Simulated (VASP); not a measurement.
Set up this calculation in VASP 6.6.1, as the native input.

```
Task                   : single point
Functional             : LDA
Potentials or basis    : VASP PAW LDA potentials, release 64 (Re, S)
Cutoff                 : 520 eV
k mesh                 : 4 × 4 × 1
Occupations            : gaussian, width 0.01 eV
Spin                   : no spin polarisation
Dipole correction      : no
Further INCAR settings : LREAL = Auto; ALGO = Normal; EDIFF = 1e-07; NBANDS = 94
```

The structure of ReS2 lies in POSCAR:

```
ReS2
1.0
    6.2991849590     -0.0061710578      0.0000000000
    3.0878868001      5.6102736789      0.0000000000
    0.0000000000      0.0000000000     23.0000000000
Re S
8 16
Direct
    0.1130287998      0.1969780309      0.3666203765
    0.2358341566      0.5715523585      0.3714496103
    0.6862881407      0.1701644103      0.3684373870
    0.6625101732      0.5987226192      0.3698326511
    0.6283136566      0.7322529680      0.6285504577
    0.7511190412      1.1068274196      0.6333796497
    1.2016375424      0.7050830067      0.6301673186
    1.1778595990      1.1336412181      0.6315625799
    0.8581604732      0.7883593739      0.3182166168
    0.3197427164      0.8194689448      0.3109366647
    0.0288323774      0.9491039355      0.4270277238
   -0.0085170226      0.4878209861      0.4368200448
    0.4908437521      0.9805698256      0.4198631723
    0.8186537495      0.3267619498      0.2937392349
    0.5291391217      0.4424964194      0.4445444240
    0.3584576400      0.2794569630      0.3013908672
    1.3733039896      1.3232358024      0.5801368122
    0.8353151486      1.3547017647      0.5729723056
    0.5444047429      1.4843365592      0.6890633968
    0.5056902347      1.0243489630      0.6986091043
    1.0059872797      1.5154462647      0.6817833586
    1.3350088197      0.8613092904      0.5554555471
    1.0454941420      0.9770438534      0.7062607442
    0.8726646411      0.8159847158      0.5631799516
```

These files were run (other wordings do the same):

INCAR

```
SYSTEM = ReS2
PREC = Accurate
ENCUT = 520
EDIFF = 1E-7
ISMEAR = 0
SIGMA = 0.01
LREAL = Auto
LASPH = .TRUE.
NELM = 80
ALGO = Normal
ISIF = 2
LWAVE = .FALSE.
LCHARG = .TRUE.
GGA = CA
LELF = .TRUE.
LVHAR = .TRUE.
NBANDS = 94
LUSENCCL = .FALSE.
```

KPOINTS

```
Automatic mesh
0
G
  4 4 1
  0 0 0
```

Potentials or basis: VASP PAW LDA potentials, release 64 (Re, S).

Command:

```console
$ cat potpaw_LDA.64/Re/POTCAR potpaw_LDA.64/S/POTCAR > POTCAR
$ mpirun -np 1 vasp_std > vasp.out
```

It gave:

```yaml
Largest_force: 0.167 eV/Å
Band_gap_on_the_k_mesh: 1.37 eV
```

Caveat: spin-orbit coupling is left out, which moves the levels of the heavy elements.

Run time: 3.5 min on 1 × NVIDIA H100 80GB with 1 thread of AMD EPYC 7R13 Processor (Zen 3) (shared host), peak memory 1.9 GiB.
